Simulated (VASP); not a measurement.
# CoH4 (P-1) in VASP: relaxation of cell and atoms with PBE

Aim: the relaxation of cell and atoms of CoH4 with PBE.

Program: VASP 6.6.1. These are calculated values, not measurements. Logs are shortened: lines on timing, memory, paths and dates and some standing lists are left out, and cuts for length are marked.

## (1) The cell of the first run

The typed cell holds 10 atoms: a = 2.513 Å, b = 2.514 Å, c = 9.617 Å, α = 92.05°, β = 92.16°, γ = 94.32°.

## (2) Relaxation of cell and atoms, PBE

INCAR reads:

```
PREC = Accurate
ENCUT = 600
EDIFF = 1E-6
ISMEAR = 0
SIGMA = 0.1
LREAL = F
LASPH = T
NELM = 80
ALGO = Normal
ISIF = 3
LWAVE = F
LCHARG = F
GGA = PE
IBRION = 2
NSW = 90
EDIFFG = -0.04
```

KPOINTS reads:

```
regular mesh
0
Gamma
  6 6 2
```

POSCAR reads:

```
CoH4
1.0
    2.5132738494      0.0000000000      0.0000000000
   -0.1893318572      2.5066901121      0.0000000000
   -0.3623912505     -0.3729950580      9.6030716325
Co H
2 8
Direct
    0.2481791603      0.2290011626      0.7500461220
    0.7518208397      0.7709988374      0.2499538780
    0.2646145567      0.7447231801      0.8563605974
    0.2683268346      0.7868479730      0.3562960456
    0.2353075507      0.7552593430      0.1436152110
    0.2316259559      0.7131891857      0.6437303750
    0.7353854433      0.2552768199      0.1436394026
    0.7316731654      0.2131520270      0.6437039544
    0.7646924493      0.2447406570      0.8563847890
    0.7683740441      0.2868108143      0.3562696250
```

Potentials or basis: VASP PAW PBE potentials, release 64 (Co, H).

Run with:

```sh
$ cat potpaw_PBE.64/Co/POTCAR potpaw_PBE.64/H/POTCAR > POTCAR
$ mpirun -np 1 vasp_std > vasp.out
```

OUTCAR:

```text
PREC = Accurate
   ENCUT = 600
   EDIFF = 1E-6
   ISMEAR = 0
   LREAL = F
   LASPH = T
   NELM = 80
   ISIF = 3
   GGA = PE
   IBRION = 2
   NSW = 90
   EDIFFG = -0.04

 ion  position               nearest neighbor table
   1  0.248  0.229  0.750-   3 1.62   8 1.62   9 1.62   9 1.62   6 1.62   8 1.62   6 1.62   3 1.62

   2  0.752  0.771  0.250-   7 1.62   4 1.62   5 1.62   5 1.62  10 1.62   4 1.62  10 1.62   7 1.62

   3  0.265  0.745  0.856-   1 1.62   1 1.62
   4  0.268  0.787  0.356-   2 1.62   2 1.62
   5  0.235  0.755  0.144-   2 1.62   2 1.62
   6  0.232  0.713  0.644-   1 1.62   1 1.62
   7  0.735  0.255  0.144-   2 1.62   2 1.62
   8  0.732  0.213  0.644-   1 1.62   1 1.62
   9  0.765  0.245  0.856-   1 1.62   1 1.62
  10  0.768  0.287  0.356-   2 1.62   2 1.62

  LATTYP: Found a triclinic cell.
 ALAT       =     3.4182161578
 B/A-ratio  =     0.7352588992
 C/A-ratio  =     2.8134975828
 COS(alpha) =     0.0376817995
 COS(beta)  =     0.0540605872
 COS(gamma) =     0.6798698166

  Lattice vectors:

 A1 = (   2.3239419922,   2.5066901121,   0.0000000000)
 A2 = (   2.5132738494,   0.0000000000,   0.0000000000)
 A3 = (   0.3623912505,   0.3729950580,  -9.6030716325)

Analysis of symmetry for initial positions (statically):
=====================================================================
 Subroutine PRICEL returns:
 Original cell was already a primitive cell.

 Routine SETGRP: Setting up the symmetry group for a
 triclinic supercell.

 Subroutine GETGRP returns: Found  2 space group operations
 (whereof  2 operations were pure point group operations)
 out of a pool of  2 trial point group operations.

The static configuration has the point symmetry S_2 .

Analysis of symmetry for dynamics (positions and initial velocities):
=====================================================================
 Subroutine PRICEL returns:
 Original cell was already a primitive cell.

 Routine SETGRP: Setting up the symmetry group for a
 triclinic supercell.

 Subroutine GETGRP returns: Found  2 space group operations
 (whereof  2 operations were pure point group operations)
 out of a pool of  2 trial point group operations.

The dynamic configuration has the point symmetry S_2 .

 Subroutine INISYM returns: Found  2 space group operations
 (whereof  2 operations are pure point group operations),
 and found     1 'primitive' translations

----------------------------------------------------------------------------------------

                                     Primitive cell

  volume of cell :      60.4993

  direct lattice vectors                    reciprocal lattice vectors
     2.513273849  0.000000000  0.000000000     0.397887401  0.030052682  0.016182365
    -0.189331857  2.506690112  0.000000000     0.000000000  0.398932439  0.015495024
    -0.362391250 -0.372995058  9.603071633     0.000000000  0.000000000  0.104133348

  length of vectors
     2.513273849  2.513830120  9.617142897     0.399348740  0.399233248  0.104133348

  position of ions in fractional coordinates (direct lattice)
     0.248179160  0.229001163  0.750046122
     0.751820840  0.770998837  0.249953878
     0.264614557  0.744723180  0.856360597
     0.268326835  0.786847973  0.356296046
     0.235307551  0.755259343  0.143615211
     0.231625956  0.713189186  0.643730375
     0.735385443  0.255276820  0.143639403
     0.731673165  0.213152027  0.643703954
     0.764692449  0.244740657  0.856384789
     0.768374044  0.286810814  0.356269625

  ion indices of the primitive-cell ions
   primitive index   ion index
                 1           1
                 2           2
                 3           3
                 4           4
                 5           5
                 6           6
                 7           7
                 8           8
                 9           9
                10          10

----------------------------------------------------------------------------------------

 KPOINTS: regular mesh

Automatic generation of k-mesh.
 Grid dimensions read from file:
 generate k-points for:    6    6    2

 Generating k-lattice:

  Cartesian coordinates                     Fractional coordinates (reciprocal lattice)
     0.066314567  0.005008780  0.002697061     0.166666667 -0.000000000  0.000000000
     0.000000000  0.066488740  0.002582504     0.000000000  0.166666667 -0.000000000
     0.000000000  0.000000000  0.052066674     0.000000000  0.000000000  0.500000000

  Length of vectors
     0.066558123  0.066538875  0.052066674

  Shift w.r.t. Gamma in fractional coordinates (k-lattice)
     0.000000000  0.000000000  0.000000000

 Subroutine IBZKPT returns following result:
 ===========================================

 Found     40 irreducible k-points:

 Following reciprocal coordinates:
            Coordinates               Weight
  0.000000  0.000000  0.000000      1.000000
  0.166667  0.000000 -0.000000      2.000000
  0.333333 -0.000000  0.000000      2.000000
  0.500000 -0.000000  0.000000      1.000000
  0.000000  0.166667 -0.000000      2.000000
  0.166667  0.166667  0.000000      2.000000
[... 16 lines left out ...]
  0.333333 -0.000000  0.500000      2.000000
  0.500000 -0.000000  0.500000      1.000000
 [... further k-points ...]
   k-points           NKPTS =     40   k-points in BZ     NKDIM =     40   number of bands    NBANDS=     19
   number of dos      NEDOS =    301   number of ions     NIONS =     10
   total plane-waves  NPLWV =  32000
   dimension x,y,z NGX =    20 NGY =   20 NGZ =   80
   dimension x,y,z NGXF=    40 NGYF=   40 NGZF=  160
   ions per type =               2   8
   NGX,Y,Z   is equivalent  to a cutoff of  13.23, 13.23, 13.83 a.u.
   NGXF,Y,Z  is equivalent  to a cutoff of  26.46, 26.45, 27.66 a.u.
 SYSTEM =  unknown system
   PREC   = accura    normal or accurate (medium, high low for compatibility)
   ISTART =      0    job   : 0-new  1-cont  2-samecut
   ICHARG =      2    charge: 1-file 2-atom 10-const
   ISPIN  =      1    spin polarized calculation?
   LNONCOLLINEAR =      F non collinear calculations
   LSORBIT =      F    spin-orbit coupling
   LASPH  =      T    aspherical Exc in radial PAW
   ENCUT  =  600.0 eV  44.10 Ry    6.64 a.u.   5.02  5.02 19.21*2*pi/ulx,y,z
   NELM   =     80;   NELMIN=  2; NELMDL= -5     # of ELM steps
   EDIFF  = 0.1E-05   stopping-criterion for ELM
   LREAL  =      F    real-space projection
   EDIFFG = -.4E-01   stopping-criterion for IOM
   NSW    =     90    number of steps for IOM
   IBRION =      2    ionic relax: 0-MD 1-quasi-New 2-CG
   NFREE  =      1    steps in history (QN), initial steepest desc. (CG)
   ISIF   =      3    stress and relaxation
   ISYM   =      2    0-nonsym 1-usesym 2-fastsym
   POTIM  = 0.5000    time-step for ionic-motion
   TEBEG  =    0.0;   TEEND  =   0.0 temperature during run
   PSTRESS=    0.0 pullay stress
   NELECT =      26.0000    total number of electrons
   NUPDOWN=      -1.0000    fix difference up-down
   EMIN   =  10.00;   EMAX   =-10.00  energy-range for DOS
   EFERMI =   0.00;   METHOD = LEGACY
   ISMEAR =     0;   SIGMA  =   0.10  broadening in eV -4-tet -1-fermi 0-gaus
   EFERMI_NEDOS =   21; number of points for ismear=-14 and -15
   IALGO  =     38    algorithm
   IMIX   =      4    mixing-type and parameters
     AMIX     =   0.40;   BMIX     =  1.00
     AMIX_MAG =   1.60;   BMIX_MAG =  1.00
  volume/ion in A,a.u.               =       6.05        40.83
  Fermi-wavevector in a.u.,A,eV,Ry     =   1.235423  2.334611 20.766169  1.526270
  Thomas-Fermi vector in A             =   2.370073
   LORBIT       =      0    0 simple, 1 ext, 2 COOP (PROOUT), +10 PAW based schemes
   GGA     = PE    functional components
   LHFCALC =     F    Hartree Fock is set to
   AEXX    =    0.0000 exact exchange contribution
   IVDW    =     0    specifies the selected vdW correction
   LEPSILON=     F    determine dielectric tensor
   LRPA    =     F    only Hartree local field effects (RPA)
 conjugate gradient relaxation of ions
 non-spin polarized calculation
 Gauss-broadening in eV      SIGMA  =   0.10
  energy-cutoff  :      600.00
  volume of cell :       60.50
 maximum number of plane-waves:      2054
   NGX = 11   NGY = 11   NGZ = 39

--------------------------------------- Ionic step        1  -------------------------------------------

 number of electron      25.9999992 magnetization

 Free energy of the ion-electron system (eV)
  ---------------------------------------------------
  ext. energy  EPLUGINS =         0.00000000
  ---------------------------------------------------
  free energy    TOTEN  =       -39.39841446 eV

  energy without entropy =      -39.38700269  energy(sigma->0) =      -39.39270857

 E-fermi :   2.8590     XC(G=0):  -9.9236

 val. band max:        2.8383342031   @ k =   0.5000   0.5000   0.0000
 cond. band min:       2.8798791338   @ k =  -0.3333   0.1667   0.5000
 fundamental gap:      0.0415449307
 Fermi energy:         2.8589604429

 k-point     1 :       0.0000    0.0000    0.0000
  band No.  band energies     occupation
      1      -8.2534      2.00000
      2      -7.8905      2.00000
      3      -4.9141      2.00000
      4      -3.9425      2.00000
      5      -1.8376      2.00000
      6      -1.8291      2.00000
[... 11 lines left out ...]
     18       9.9621      0.00000
     19      11.4011      0.00000
[... 679 lines left out ...]
  energy  without entropy=      -39.4933949745  energy(sigma->0) =      -39.49624848

--------------------------------------- Ionic step        5  -------------------------------------------

 number of electron      26.0000002 magnetization

 Free energy of the ion-electron system (eV)
  ---------------------------------------------------
  ext. energy  EPLUGINS =         0.00000000
  ---------------------------------------------------
  free energy    TOTEN  =       -39.49991473 eV

  energy without entropy =      -39.49435535  energy(sigma->0) =      -39.49713504

 E-fermi :   2.5303     XC(G=0):  -9.7837

 val. band max:        2.4478386873   @ k =   0.3333   0.1667  -0.0000
 cond. band min:       2.6100054294   @ k =   0.3333   0.1667   0.5000
 fundamental gap:      0.1621667421
 Fermi energy:         2.5302856874

 k-point     1 :       0.0000    0.0000    0.0000
  band No.  band energies     occupation
      1      -8.2796      2.00000
      2      -7.9131      2.00000
      3      -4.7658      2.00000
      4      -3.7359      2.00000
      5      -2.2472      2.00000
      6      -2.2364      2.00000
[... 11 lines left out ...]
     18      10.0474      0.00000
     19      10.6066      0.00000
[... 543 lines left out ...]
  FREE ENERGIE OF THE ION-ELECTRON SYSTEM (eV)
  ---------------------------------------------------
  free  energy   TOTEN  =       -39.4999147336 eV

  energy  without entropy=      -39.4943553524  energy(sigma->0) =      -39.49713504

 reached required accuracy - stopping structural energy minimisation
```

Run time: 2 min. Hardware: 1 thread of Intel Xeon 6975P-C (Granite Rapids), shared host; peak memory 0.2 GiB.

What came out:

| Item | Value |
| --- | --- |
| Free energy | -39.4999 eV |
| Relaxed volume | 6.26 Å³/atom |
| Relaxed cell | a = 2.567 Å, b = 2.567 Å, c = 9.512 Å, α = 92.27°, β = 92.38°, γ = 90.36° |
| Space group after relaxing (to 0.1 Å) | P-1 (No. 2) |
| Energy gained by relaxing | 10.2 meV/atom |
| Ionic steps | 5 |
| Pressure after relaxing | -0.4 GPa |
| Largest force after relaxing | 0.016 eV/Å |
| Band gap on the k mesh | zero (bands 13 and 14 overlap by 2.61 eV) |

Forces in eV/Å, atoms in the order of the input:
```
Co   0.000  0.000 -0.002
Co   0.000  0.000  0.002
H    0.001 -0.001  0.016
H    0.000  0.000  0.015
H    0.001  0.000 -0.015
H    0.000  0.000 -0.015
H   -0.001  0.001 -0.016
H    0.000  0.000 -0.015
H   -0.001  0.000  0.015
H    0.000  0.000  0.015
```

Stress tensor (GPa, compression positive):
```
-0.94  0.36  0.01
 0.36 -0.87  0.00
 0.01  0.00  0.59
```

Step by step:
```tsv
step	energy change (eV)	largest force (eV/Å)	pressure (GPa)	volume (Å³)
1	0.0000	0.0186	3.17	60.50
2	-0.0504	0.0771	0.81	61.55
3	-0.0774	0.1570	-2.65	63.20
4	-0.1007	0.0172	-0.87	62.70
5	-0.1015	0.0160	-0.41	62.59
```

Final structure:
```
CELL_PARAMETERS angstrom
2.56575 0.08880 0.00017
-0.10472 2.56508 0.00028
-0.38251 -0.39436 9.49607
ATOMIC_POSITIONS crystal
Co 0.24816 0.22895 0.75005
Co 0.75184 0.77105 0.24995
H 0.26447 0.74447 0.85480
H 0.26803 0.78668 0.35472
H 0.23562 0.75543 0.14520
H 0.23181 0.71347 0.64530
H 0.73553 0.25553 0.14520
H 0.73197 0.21332 0.64528
H 0.76438 0.24457 0.85480
H 0.76819 0.28653 0.35470
```

Caveat: the k points lie up to 0.41 Å⁻¹ apart in the final cell, too coarse for converged energies and pressures of a metal; the run has no spin polarisation.
